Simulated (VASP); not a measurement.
# Te2Mo (Fm-3m) in VASP: single point with r2SCAN+rVV10

Aim: the single point of Te2Mo with r2SCAN+rVV10.

Program: VASP 6.6.1. These are calculated values, not measurements. Logs are shortened: lines on timing, memory, paths and dates and some standing lists are left out, and cuts for length are marked.

## 1. The cell of the first run

Symmetry: Fm-3m, No. 225, cubic system. The conventional cell has a = 6.603 Å, b = 6.603 Å, c = 6.603 Å, α = 90.00°, β = 90.00°, γ = 90.00°. Within 3.8 Å of Mo (site symmetry m-3m) lie 8 Te at 2.86 Å. Within 3.8 Å of Te (site symmetry -43m) lie 4 Mo at 2.86 Å and 6 Te at 3.30 Å.

## 2. Single point, r2SCAN+rVV10

POSCAR reads:

```
Te2Mo
1.0
    0.0000000000      3.3012748962      3.3012748962
    3.3012748962      0.0000000000      3.3012748962
    3.3012748962      3.3012748962      0.0000000000
Mo Te
1 2
Direct
    0.0000000000      0.0000000000      0.0000000000
    0.2500000000      0.2500000000      0.2500000000
    0.7500000000      0.7500000000      0.7500000000
```

INCAR.step1 reads:

```
PREC = Accurate ; ENCUT = 550
ISMEAR = -1 ; SIGMA = 0.03
LREAL = F ; LASPH = T
NELM = 120 ; NBANDS = 20
GGA = PE ; ALGO = Normal
EDIFF = 1E-5 ; LWAVE = T
LCHARG = F ; GGA_COMPAT = F
```

INCAR.step2 reads:

```
PREC = Accurate ; ENCUT = 550
EDIFF = 1E-6 ; ISMEAR = -1
SIGMA = 0.03 ; LREAL = F
LASPH = T ; NELM = 120
ALGO = Normal ; ISIF = 2
LWAVE = F ; LCHARG = T
METAGGA = R2SCAN ; LMIXTAU = T
LUSE_VDW = T ; IVDW_NL = 2
BPARAM = 11.95 ; CPARAM = 0.0093
LELF = T ; LVHAR = T
NBANDS = 20 ; ISTART = 1
GGA_COMPAT = F
```

KPOINTS reads:

```
regular mesh
0
Gamma
  8 8 8
```

Potentials or basis: VASP PAW PBE potentials, release 64 (Mo_sv, Te).

The run is started by

```console
cat potpaw_PBE.64/Mo_sv/POTCAR potpaw_PBE.64/Te/POTCAR > POTCAR
cp INCAR.step1 INCAR
mpirun -np 1 vasp_std > vasp.out
cp INCAR.step2 INCAR
mpirun -np 1 vasp_std > vasp.out
```

OUTCAR:

```text
PREC = Accurate
   ENCUT = 550
   EDIFF = 1E-6
   ISMEAR = -1
   LREAL = F
   LASPH = T
   NELM = 120
   ISIF = 2
   METAGGA = R2SCAN
   IVDW_NL = 2
   BPARAM = 11.95
   ISTART = 1

 ion  position               nearest neighbor table
   1  0.000  0.000  0.000-   3 2.86   3 2.86   3 2.86   2 2.86   3 2.86   2 2.86   2 2.86   2 2.86

   2  0.250  0.250  0.250-   1 2.86   1 2.86   1 2.86   1 2.86   3 3.30   3 3.30   3 3.30   3 3.30
                             3 3.30   3 3.30
   3  0.750  0.750  0.750-   1 2.86   1 2.86   1 2.86   1 2.86   2 3.30   2 3.30   2 3.30   2 3.30
                             2 3.30   2 3.30

  LATTYP: Found a face centered cubic cell.
 ALAT       =     6.6025497924

  Lattice vectors:

 A1 = (   0.0000000000,   3.3012748962,   3.3012748962)
 A2 = (   3.3012748962,   0.0000000000,   3.3012748962)
 A3 = (   3.3012748962,   3.3012748962,   0.0000000000)

Analysis of symmetry for initial positions (statically):
=====================================================================
 Subroutine PRICEL returns:
 Original cell was already a primitive cell.

 Routine SETGRP: Setting up the symmetry group for a
 face centered cubic supercell.

 Subroutine GETGRP returns: Found 48 space group operations
 (whereof 48 operations were pure point group operations)
 out of a pool of 48 trial point group operations.

The static configuration has the point symmetry O_h .

Analysis of symmetry for dynamics (positions and initial velocities):
=====================================================================
 Subroutine PRICEL returns:
 Original cell was already a primitive cell.

 Routine SETGRP: Setting up the symmetry group for a
 face centered cubic supercell.

 Subroutine GETGRP returns: Found 48 space group operations
 (whereof 48 operations were pure point group operations)
 out of a pool of 48 trial point group operations.

The dynamic configuration has the point symmetry O_h .

 Subroutine INISYM returns: Found 48 space group operations
 (whereof 48 operations are pure point group operations),
 and found     1 'primitive' translations

----------------------------------------------------------------------------------------

                                     Primitive cell

  volume of cell :      71.9573

  direct lattice vectors                    reciprocal lattice vectors
     0.000000000  3.301274896  3.301274896    -0.151456639  0.151456639  0.151456639
     3.301274896  0.000000000  3.301274896     0.151456639 -0.151456639  0.151456639
     3.301274896  3.301274896  0.000000000     0.151456639  0.151456639 -0.151456639

  length of vectors
     4.668707731  4.668707731  4.668707731     0.262330594  0.262330594  0.262330594

  position of ions in fractional coordinates (direct lattice)
     0.000000000  0.000000000  0.000000000
     0.250000000  0.250000000  0.250000000
     0.750000000  0.750000000  0.750000000

  ion indices of the primitive-cell ions
   primitive index   ion index
                 1           1
                 2           2
                 3           3

----------------------------------------------------------------------------------------

 KPOINTS: regular mesh

Automatic generation of k-mesh.
 Grid dimensions read from file:
 generate k-points for:    8    8    8

 Generating k-lattice:

  Cartesian coordinates                     Fractional coordinates (reciprocal lattice)
    -0.018932080  0.018932080  0.018932080     0.125000000  0.000000000  0.000000000
     0.018932080 -0.018932080  0.018932080     0.000000000  0.125000000  0.000000000
     0.018932080  0.018932080 -0.018932080     0.000000000  0.000000000  0.125000000

  Length of vectors
     0.032791324  0.032791324  0.032791324

  Shift w.r.t. Gamma in fractional coordinates (k-lattice)
     0.000000000  0.000000000  0.000000000

 Subroutine IBZKPT returns following result:
 ===========================================

 Found     29 irreducible k-points:

 Following reciprocal coordinates:
            Coordinates               Weight
  0.000000  0.000000  0.000000      1.000000
  0.125000  0.000000  0.000000      8.000000
  0.250000  0.000000  0.000000      8.000000
  0.375000  0.000000  0.000000      8.000000
  0.500000  0.000000  0.000000      4.000000
  0.125000  0.125000  0.000000      6.000000
[... 16 lines left out ...]
  0.500000  0.250000  0.125000     48.000000
 -0.375000  0.250000  0.125000     24.000000
 [... further k-points ...]
   k-points           NKPTS =     29   k-points in BZ     NKDIM =     29   number of bands    NBANDS=     20
   number of dos      NEDOS =    301   number of ions     NIONS =      3
   total plane-waves  NPLWV =  46656
   dimension x,y,z NGX =    36 NGY =   36 NGZ =   36
   dimension x,y,z NGXF=    72 NGYF=   72 NGZF=   72
   ions per type =               1   2
   NGX,Y,Z   is equivalent  to a cutoff of  12.82, 12.82, 12.82 a.u.
   NGXF,Y,Z  is equivalent  to a cutoff of  25.64, 25.64, 25.64 a.u.
 SYSTEM =  unknown system
   PREC   = accura    normal or accurate (medium, high low for compatibility)
   ISTART =      1    job   : 0-new  1-cont  2-samecut
   ICHARG =      0    charge: 1-file 2-atom 10-const
   ISPIN  =      1    spin polarized calculation?
   LNONCOLLINEAR =      F non collinear calculations
   LSORBIT =      F    spin-orbit coupling
   LASPH  =      T    aspherical Exc in radial PAW
   ENCUT  =  550.0 eV  40.42 Ry    6.36 a.u.   8.93  8.93  8.93*2*pi/ulx,y,z
   NELM   =    120;   NELMIN=  2; NELMDL=  0     # of ELM steps
   EDIFF  = 0.1E-05   stopping-criterion for ELM
   LREAL  =      F    real-space projection
   EDIFFG = 0.1E-04   stopping-criterion for IOM
   NSW    =      0    number of steps for IOM
   IBRION =     -1    ionic relax: 0-MD 1-quasi-New 2-CG
   NFREE  =      0    steps in history (QN), initial steepest desc. (CG)
   ISIF   =      2    stress and relaxation
   ISYM   =      2    0-nonsym 1-usesym 2-fastsym
   POTIM  = 0.5000    time-step for ionic-motion
   TEBEG  =    0.0;   TEEND  =   0.0 temperature during run
   PSTRESS=    0.0 pullay stress
   NELECT =      26.0000    total number of electrons
   NUPDOWN=      -1.0000    fix difference up-down
   EMIN   =  10.00;   EMAX   =-10.00  energy-range for DOS
   EFERMI =   0.00;   METHOD = LEGACY
   ISMEAR =    -1;   SIGMA  =   0.03  broadening in eV -4-tet -1-fermi 0-gaus
   EFERMI_NEDOS =   21; number of points for ismear=-14 and -15
   IALGO  =     38    algorithm
   IMIX   =      4    mixing-type and parameters
     AMIX     =   0.40;   BMIX     =  1.00
     AMIX_MAG =   1.60;   BMIX_MAG =  1.00
  volume/ion in A,a.u.               =      23.99       161.86
  Fermi-wavevector in a.u.,A,eV,Ry     =   1.166024  2.203466 18.498653  1.359613
  Thomas-Fermi vector in A             =   2.302543
   LORBIT       =      0    0 simple, 1 ext, 2 COOP (PROOUT), +10 PAW based schemes
   METAGGA = R2SCAN    functional components
   LHFCALC =     F    Hartree Fock is set to
   AEXX    =    0.0000 exact exchange contribution
   IVDW_NL    =     2    kernel type
   BPARAM     =11.9500
   IVDW    =     0    specifies the selected vdW correction
   LEPSILON=     F    determine dielectric tensor
   LRPA    =     F    only Hartree local field effects (RPA)
 non-spin polarized calculation
  energy-cutoff  :      550.00
  volume of cell :       71.96
 maximum number of plane-waves:      2148
   NGX = 17   NGY = 17   NGZ = 17

 number of electron      26.0000001 magnetization

 Free energy of the ion-electron system (eV)
  ---------------------------------------------------
  ext. energy  EPLUGINS =         0.00000000
  ---------------------------------------------------
  free energy    TOTEN  =       -75.49699737 eV

  energy without entropy =      -75.48094357  energy(sigma->0) =      -75.48897047

 E-fermi :   8.8925     XC(G=0): -11.3603

 val. band max:        8.8753545953   @ k =  -0.3750   0.2500   0.1250
 cond. band min:       8.8926056259   @ k =  -0.3750   0.1250   0.0000
 fundamental gap:      0.0172510306
 Fermi energy:         8.8924830804

 k-point     1 :       0.0000    0.0000    0.0000
  band No.  band energies     occupation
      1     -53.4943      2.00000
      2     -26.9084      2.00000
      3     -26.9084      2.00000
      4     -26.9084      2.00000
      5      -5.4527      2.00000
      6      -0.3311      2.00000
[... 12 lines left out ...]
     19      12.6285      0.00000
     20      12.6285      0.00000

 k-point     2 :       0.1250    0.0000    0.0000
  band No.  band energies     occupation
      1     -53.4942      2.00000
      2     -26.9104      2.00000
      3     -26.9087      2.00000
      4     -26.9087      2.00000
      5      -5.3043      2.00000
      6      -0.7496      2.00000
[... 12 lines left out ...]
     19      13.4422      0.00000
     20      13.8463      0.00000

 k-point     3 :       0.2500    0.0000    0.0000
  band No.  band energies     occupation
      1     -53.4941      2.00000
      2     -26.9154      2.00000
      3     -26.9095      2.00000
      4     -26.9095      2.00000
      5      -4.8783      2.00000
      6      -1.5992      2.00000
[... 12 lines left out ...]
     19      14.5484      0.00000
     20      14.5484      0.00000

 k-point     4 :       0.3750    0.0000    0.0000
  band No.  band energies     occupation
      1     -53.4939      2.00000
      2     -26.9203      2.00000
      3     -26.9102      2.00000
      4     -26.9102      2.00000
      5      -4.2337      2.00000
      6      -2.5026      2.00000
[... 12 lines left out ...]
     19      15.8043      0.00000
     20      15.8043      0.00000

 k-point     5 :       0.5000    0.0000    0.0000
  band No.  band energies     occupation
      1     -53.4939      2.00000
      2     -26.9224      2.00000
      3     -26.9105      2.00000
      4     -26.9105      2.00000
      5      -3.6043      2.00000
      6      -3.2094      2.00000
[... 12 lines left out ...]
     19      16.5625      0.00000
     20      16.5654      0.00000

 k-point     6 :       0.1250    0.1250    0.0000
  band No.  band energies     occupation
      1     -53.4942      2.00000
      2     -26.9105      2.00000
      3     -26.9091      2.00000
      4     -26.9091      2.00000
      5      -5.2556      2.00000
      6      -0.8404      2.00000
[... 12 lines left out ...]
     19      14.3191      0.00000
     20      14.3191      0.00000

 k-point     7 :       0.2500    0.1250    0.0000
  band No.  band energies     occupation
      1     -53.4941      2.00000
      2     -26.9142      2.00000
      3     -26.9099      2.00000
      4     -26.9098      2.00000
      5      -4.9250      2.00000
      6      -1.4502      2.00000
[... 12 lines left out ...]
     19      15.1891      0.00000
     20      15.3365      0.00000
[... 277 lines left out ...]
 k-point    20 :      -0.3750    0.3750    0.0000
  band No.  band energies     occupation
      1     -53.4937      2.00000
      2     -26.9202      2.00000
      3     -26.9163      2.00000
      4     -26.9124      2.00000
      5      -3.3043      2.00000
      6      -2.9087      2.00000
[... 12 lines left out ...]
     19      15.8723      0.00000
     20      17.6349      0.00000

 k-point    21 :       0.5000    0.5000    0.0000
  band No.  band energies     occupation
      1     -53.4937      2.00000
      2     -26.9229      2.00000
      3     -26.9133      2.00000
      4     -26.9133      2.00000
      5      -3.5707      2.00000
      6      -2.4274      2.00000
[... 12 lines left out ...]
     19      15.6419      0.00000
     20      17.2057      0.00000

 k-point    22 :       0.3750    0.2500    0.1250
  band No.  band energies     occupation
      1     -53.4940      2.00000
      2     -26.9169      2.00000
      3     -26.9119      2.00000
      4     -26.9103      2.00000
      5      -4.5295      2.00000
      6      -1.9484      2.00000
[... 12 lines left out ...]
     19      15.5714      0.00000
     20      16.4650      0.00000

 k-point    23 :       0.5000    0.2500    0.1250
  band No.  band energies     occupation
      1     -53.4938      2.00000
      2     -26.9195      2.00000
      3     -26.9136      2.00000
      4     -26.9111      2.00000
      5      -3.9456      2.00000
      6      -2.5701      2.00000
[... 12 lines left out ...]
     19      15.9610      0.00000
     20      16.7994      0.00000

 k-point    24 :      -0.3750    0.2500    0.1250
  band No.  band energies     occupation
      1     -53.4938      2.00000
      2     -26.9206      2.00000
      3     -26.9143      2.00000
      4     -26.9115      2.00000
      5      -3.3656      2.00000
      6      -3.1492      2.00000
[... 12 lines left out ...]
     19      14.9929      0.00000
     20      17.4990      0.00000

 [... further k-points ...]

------------------------ aborting loop because EDIFF is reached ----------------------------------------

  FORCE on cell =-STRESS in cart. coord.  units (eV):
  Direction    XX          YY          ZZ          XY          YZ          ZX
  --------------------------------------------------------------------------------------
  -------------------------------------------------------------------------------------
  Total        0.3461273      0.3461273      0.3461273     -0.0000000      0.0000000     -0.0000000
  in kB        7.7067523      7.7067523      7.7067523     -0.0000000      0.0000000     -0.0000000
  external PRESSURE =       7.7067523 kB  Pullay stress =       0.0000000 kB

 VOLUME and BASIS-vectors are now :
 -----------------------------------------------------------------------------
  energy-cutoff  :      550.00
  volume of cell :       71.96
      direct lattice vectors                 reciprocal lattice vectors
     0.000000000  3.301274896  3.301274896    -0.151456639  0.151456639  0.151456639
     3.301274896  0.000000000  3.301274896     0.151456639 -0.151456639  0.151456639
     3.301274896  3.301274896  0.000000000     0.151456639  0.151456639 -0.151456639

 POSITION                                       TOTAL-FORCE (eV/Angst)
 -----------------------------------------------------------------------------------
      0.00000      0.00000      0.00000        -0.000000      0.000000     -0.000000
      1.65064      1.65064      1.65064        -0.000000     -0.000000     -0.000000
      4.95191      4.95191      4.95191         0.000000      0.000000      0.000000
 -----------------------------------------------------------------------------------
    total drift:                               -0.000000      0.000000      0.000000

  FREE ENERGIE OF THE ION-ELECTRON SYSTEM (eV)
  ---------------------------------------------------
  free  energy   TOTEN  =       -75.4969973666 eV

  energy  without entropy=      -75.4809435694  energy(sigma->0) =      -75.48897047
```

Run time: 3.3 min. Hardware: 1 thread of Intel Xeon 8481C, shared host; peak memory 0.41 GiB.

Results:

```yaml
Free_energy: -75.4970 eV
Pressure: 0.8 GPa
Band_gap_on_the_k_mesh: zero (bands 13 and 14 overlap by 0.92 eV)
```

Levels at points of the mesh, in eV from the Fermi level:
| k point | band 11 | band 12 | band 13 | band 14 | band 15 | band 16 |
| --- | --- | --- | --- | --- | --- | --- |
| (0.00, 0.00, 0.00) | -0.75 | 0.23 | 0.23 | 0.23 | 3.56 | 3.56 |
| (0.50, 0.00, 0.00) | -2.69 | -2.32 | -0.43 | -0.43 | 1.59 | 3.50 |
| (0.50, 0.50, 0.00) | -1.78 | -0.85 | -0.14 | 1.57 | 2.58 | 4.10 |

Caveat: the structure was generated, so it needn't be the stable form of Te2Mo; the PAW data sets were made with another functional, which shifts forces and pressure a little; spin-orbit coupling is left out, which moves the levels of the heavy elements.
